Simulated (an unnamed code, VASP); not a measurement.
# Two plane-wave programs on Co

The input INCAR:

```
SYSTEM = Co
PREC = Accurate
ENCUT = 520
EDIFF = 1E-6
ISMEAR = -1
SIGMA = 0.1
LREAL = .FALSE.
LASPH = .TRUE.
NELM = 150
ALGO = Normal
ISIF = 2
LWAVE = .FALSE.
LCHARG = .FALSE.
ISPIN = 2
MAGMOM = 1.7 1.7 1.7 1.7 1.7
LORBIT = 11
LMAXMIX = 4
LDIPOL = .TRUE.
IDIPOL = 3
DIPOL = 0.5 0.5 0.500
NBANDS = 34
```

The input KPOINTS:

```
Automatic mesh
0
G
  19 19 1
  0 0 0
```

Contents of POSCAR:

```
Co
1.0
    2.4281254785      0.0000000000      0.0000000000
   -1.2140627392      2.1028183479      0.0000000000
    0.0000000000      0.0000000000     20.7609000000
Co
5
Direct
    0.0000000000      0.0000000000      0.3130895453
    0.3333333333      0.6666666667      0.4051002971
    0.0000000000      0.0000000000      0.5000000272
    0.3333333333      0.6666666667      0.5948997275
    0.0000000000      0.0000000000      0.6869104547
```

Input for the unnamed code:

```yaml
crystal:
  lattice:
    - [2.4281254785, 0.0, 0.0]
    - [-1.2140627392, 2.1028183479, 0.0]
    - [0.0, 0.0, 20.7609]
  atoms:
    - { symbol: Co, position: [0.0, 0.0, 0.3130895453], spin: 1.7 }
    - { symbol: Co, position: [0.3333333333, 0.6666666667, 0.4051002971], spin: 1.7 }
    - { symbol: Co, position: [0.0, 0.0, 0.5000000272], spin: 1.7 }
    - { symbol: Co, position: [0.3333333333, 0.6666666667, 0.5948997275], spin: 1.7 }
    - { symbol: Co, position: [0.0, 0.0, 0.6869104547], spin: 1.7 }
magnetization:
  spin_polarized: true
kpoints:
  mp_grid: { grid: [19, 19, 1] }
scf:
  occupations: { method: fermi_dirac, width: 0.1 }
hamiltonian:
  xc: lda
  pseudopotentials: { kind: paw }
output:
  forces: true
  stress: true
  eigenvalues: true
efield:
  axis: 3
  amplitude: 0
  dipole_correction: true
```

Alike in both runs: task single point; functional LDA; k mesh 19 × 19 × 1; occupations fermi-dirac, width 0.1 eV; collinear spin.

|  | VASP | unnamed code |
| --- | --- | --- |
| version | VASP 6.6.1 | unnamed code |
| potentials or method | VASP PAW LDA potentials, release 64 (Co) | PAW with the unnamed code's default frozen-core files, scalar-relativistic |
| plane-wave cutoff (eV) | 520 | 420 |
| valence electrons in the cell | 45 | 85 |

The unnamed code gave:

| Item | Value |
| --- | --- |
| rms of the force components (eV/Å) | 0.001 |
| net moment per atom (μB) | 1.55 |
| size of the moment on the site where the two differ most (μB) | 1.50 |

Question: What did VASP give for the same quantities?

Answer: rms of the force components (eV/Å): 0.018; net moment per atom (μB): 1.52; size of the moment on the site where the two differ most (μB): 1.41.

LDA's correlation is that of Perdew and Zunger in VASP and of Perdew and Wang (1992) in the unnamed code. Site moments also hang on the region over which each program counts them. Atom by atom the forces differ by 0.018 eV/Å (rms over components). VASP's potentials hold 45 valence electrons a cell and the unnamed code's 85, so a difference there can come from the potentials and not from the codes. The unnamed code's warnings: vacuum density over bound.

Run times:

- unnamed code: 56 s of wall time on 3 threads of an Intel Xeon Platinum 8488C (Sapphire Rapids), started by `dft run input.yaml --threads 3 --pin off --max-ram 9216MiB --backend cpu --events-out ev --progress --plain --runs-dir out`.

Each run was timed once on a shared host, so it is rough. A time includes anything else that the run computed. The unnamed code was a development build. These times show the scale of the cost.
